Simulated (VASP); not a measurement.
ZnSe:

```
CELL_PARAMETERS angstrom
-5.73176 5.73176 -5.73176
-5.73176 -5.73176 5.73176
5.73176 5.73176 5.73176
ATOMIC_POSITIONS crystal
Zn 0.75346 0.75701 0.50254
Zn 0.49853 0.99321 0.49503
Zn 0.49733 0.74212 0.74421
Zn 0.25556 0.24945 0.49804
Zn 0.25146 0.99927 0.75488
Zn 0.24647 0.74905 0.00026
Zn 0.99569 0.49903 0.49980
Zn 0.00063 0.24824 0.75042
Zn 0.99138 0.00338 0.99740
Zn 0.00160 0.74412 0.25080
Zn 0.74342 0.49559 0.75043
Zn 0.74379 0.24977 0.00504
Zn 0.75280 0.99870 0.24918
Zn 0.50075 0.50146 0.00472
Zn 0.49957 0.25093 0.24957
Zn 0.25435 0.51035 0.26116
Se 0.00154 0.99347 0.74552
Se 0.75441 0.24952 0.74619
Se 0.74650 0.00413 0.00151
Se 0.49230 0.49640 0.73498
Se 0.49593 0.24795 0.00112
Se 0.50649 0.99671 0.24303
Se 0.24995 0.75347 0.74100
Se 0.25079 0.50737 0.00381
Se 0.24953 0.24919 0.25344
Se 0.24802 0.00121 0.50040
Se 0.00469 0.74464 0.99997
Se 0.00581 0.50428 0.25336
Se 0.99774 0.24762 0.49926
Se 0.74964 0.76033 0.24762
Se 0.75537 0.50703 0.50719
Se 0.50325 0.74629 0.50331
```

| Property | Result |
| --- | --- |
| Program | VASP 6.6.1 |
| Task | relaxation of the atoms |
| Functional | PBE |
| Potentials or basis | VASP PAW PBE potentials, release 64 (Zn, Se) |
| Cutoff | 520 eV |
| k mesh | 2 × 2 × 2, shifted |
| Occupations | gaussian, width 0.02 eV |
| Spin | no spin polarisation |

At the start: pressure 0.6 GPa; volume 23.54 Å³/atom.

**Question.** Where does the relaxation end?

**Answer.** Over 10 steps the energy falls by 18.8 meV/atom at a fixed cell; space group P1 (No. 1, to 0.1 Å) before, F-43m (No. 216, to 0.1 Å).

The path:
| step | energy change (eV) | largest force (eV/Å) | pressure (GPa) |
| --- | --- | --- | --- |
| 1 | 0.0000 | 1.2481 | 0.57 |
| 2 | -0.4390 | 0.6183 | 0.32 |
| 3 | -0.5559 | 0.2289 | 0.26 |
| 4 | -0.5812 | 0.1236 | 0.26 |
| 5 | -0.5897 | 0.1058 | 0.26 |
| 6 | -0.5948 | 0.0616 | 0.26 |
| 7 | -0.5977 | 0.0645 | 0.26 |
| 8 | -0.5997 | 0.0304 | 0.26 |
| 9 | -0.6005 | 0.0313 | 0.26 |
| 10 | -0.6016 | 0.0173 | 0.26 |

Final structure:
```xyz
32
Lattice="-5.7318 5.7318 -5.7318 -5.7318 -5.7318 5.7318 5.7318 5.7318 5.7318" Properties=species:S:1:pos:R:3 pbc="T T T"
Zn   -5.7519    2.8664    2.8569
Zn   -5.7405   -0.0014    5.7159
Zn   -2.8607    2.8671    5.7208
Zn    0.0041    2.8634    2.8505
Zn    2.8541    5.7411    2.8647
Zn   -0.0070    2.8502    8.6019
Zn   -5.7161    5.7276    0.0028
Zn    2.8645    2.8788    5.7371
Zn   -5.7239    5.7167    5.7330
Zn   -2.8692   -2.8587    5.7211
Zn   -2.8545    5.7390    2.8689
Zn   -0.0007    8.5822    2.8736
Zn   -2.8804    5.7319   -2.8639
Zn   -5.7307   -0.0121    0.0154
Zn   -2.8624    2.8681    0.0106
Zn   -2.8639    0.0055    2.8744
Se    4.2896    4.3060    4.2957
Se   -1.4322    7.1659    1.4243
Se    1.4338   10.0141    1.4364
Se   -1.4223    4.2984    4.2917
Se   -4.3015    1.4290   -1.4154
Se   -1.4417    4.2914   -1.4399
Se   -1.4339    1.4271    7.1562
Se   -4.2992   -1.4379    1.4515
Se   -1.4274    1.4219    1.4280
Se   -4.3019   -1.4249    7.1526
Se   -4.2958    7.1566    4.3005
Se   -7.1548    4.3016   -1.4336
Se    1.4338    1.4445    4.3010
Se   -7.1787    1.4301    1.4255
Se   -4.2923    4.2993    1.4457
Se   -4.3091    1.4405    4.2913
```

The PBE relaxation behind this (32 atoms in its input) took 9.5 min of wall time on one NVIDIA H100 GPU, with one MPI rank of AMD EPYC 7R13 (Zen 3). Launch command: `mpirun -np 1 vasp_std > vasp.out`. The host and GPU were shared, so the time is rough.
